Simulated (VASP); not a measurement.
Input of a VASP 6.6.1 run:

File POSCAR:

```
NiCl
1.0
    3.0618479276      0.0000000000      0.0000000000
    0.0000000000      3.0618479276      0.0000000000
    0.0000000000      0.0000000000      3.0618479276
Ni Cl
1 1
Direct
    0.5000000000      0.5000000000      0.5000000000
    0.0000000000      0.0000000000      0.0000000000
```

Contents of INCAR.step1:

```
SYSTEM = NiCl
PREC     = Accurate       ! precision mode
ENCUT    = 660            ! plane-wave cutoff, eV
ISMEAR   = -1             ! smearing method
SIGMA    = 0.1            ! smearing width, eV
LREAL    = .FALSE.        ! projectors in reciprocal space
LASPH    = .TRUE.         ! aspherical terms in the spheres
NELM     = 200            ! most SCF steps
LMAXMIX  = 4              ! l up to which the mixer works
LDAU     = .TRUE.         ! DFT+U
LDAUTYPE = 2            
LDAUL    = 2 -1           ! shell
LDAUU    = 2 0            ! U, eV
LDAUJ    = 0 0          
NBANDS   = 16             ! bands
GGA      = PE             ! functional
ALGO     = Normal         ! electronic algorithm
EDIFF    = 1E-5           ! SCF threshold, eV
LWAVE    = .TRUE.         ! write WAVECAR
LCHARG   = .FALSE.        ! write CHGCAR
GGA_COMPAT= .FALSE.
```

INCAR.step2

```
SYSTEM = NiCl
PREC     = Accurate       ! precision mode
ENCUT    = 660            ! plane-wave cutoff, eV
EDIFF    = 1E-6           ! SCF threshold, eV
ISMEAR   = -1             ! smearing method
SIGMA    = 0.1            ! smearing width, eV
LREAL    = .FALSE.        ! projectors in reciprocal space
LASPH    = .TRUE.         ! aspherical terms in the spheres
NELM     = 200            ! most SCF steps
ALGO     = Normal         ! electronic algorithm
ISIF     = 2              ! what is computed and relaxed
LWAVE    = .FALSE.        ! write WAVECAR
LCHARG   = .FALSE.        ! write CHGCAR
LMAXMIX  = 4              ! l up to which the mixer works
LDAU     = .TRUE.         ! DFT+U
LDAUTYPE = 2            
LDAUL    = 2 -1           ! shell
LDAUU    = 2 0            ! U, eV
LDAUJ    = 0 0          
LDAUPRINT= 1            
METAGGA  = R2SCAN         ! meta-GGA
LMIXTAU  = .TRUE.       
NBANDS   = 16             ! bands
ISTART   = 1            
GGA_COMPAT= .FALSE.
```

The input KPOINTS:

```
Automatic mesh
0
G
  5 5 5
  0 0 0
```

Potentials or basis: VASP PAW PBE potentials, release 64 (Ni, Cl).

Launch:

```sh
$ cat potpaw_PBE.64/Ni/POTCAR potpaw_PBE.64/Cl/POTCAR > POTCAR
$ cp INCAR.step1 INCAR
$ mpirun -np 1 vasp_std > vasp.out
$ cp INCAR.step2 INCAR
$ mpirun -np 1 vasp_std > vasp.out
```

Task: Predict the band gap on the k mesh.

Result: Zero (an odd number of electrons rules out a gap without spin polarisation).

Task: What does it give for the pressure?

Result: -0.8 GPa.

Eigenvalues of the final occupation matrices:
| site | spin | trace | eigenvalues |
| --- | --- | --- | --- |
| site 1 d | 1 | 4.32 | 0.83 0.83 0.83 0.92 0.92 |
| site 1 d | 2 | 4.32 | 0.83 0.83 0.83 0.92 0.92 |

Caveat: the k points lie up to 0.41 Å⁻¹ apart, too coarse for converged energies and pressures of a metal; the PAW data sets were made with another functional, which shifts forces and pressure a little; an odd number of electrons without spin polarisation forces a metal; a magnetic or distorted state may lie lower; the run has no spin polarisation; U without spin polarisation on a metal has little footing. Spin polarisation is off, so any magnetic state and its effect on volume and gap are missing.

Cost: the r2SCAN+U single point behind this (2 atoms in its input) took 70 s of wall time on one MPI rank of Intel Xeon 8259CL. The host was shared, so the time is rough.
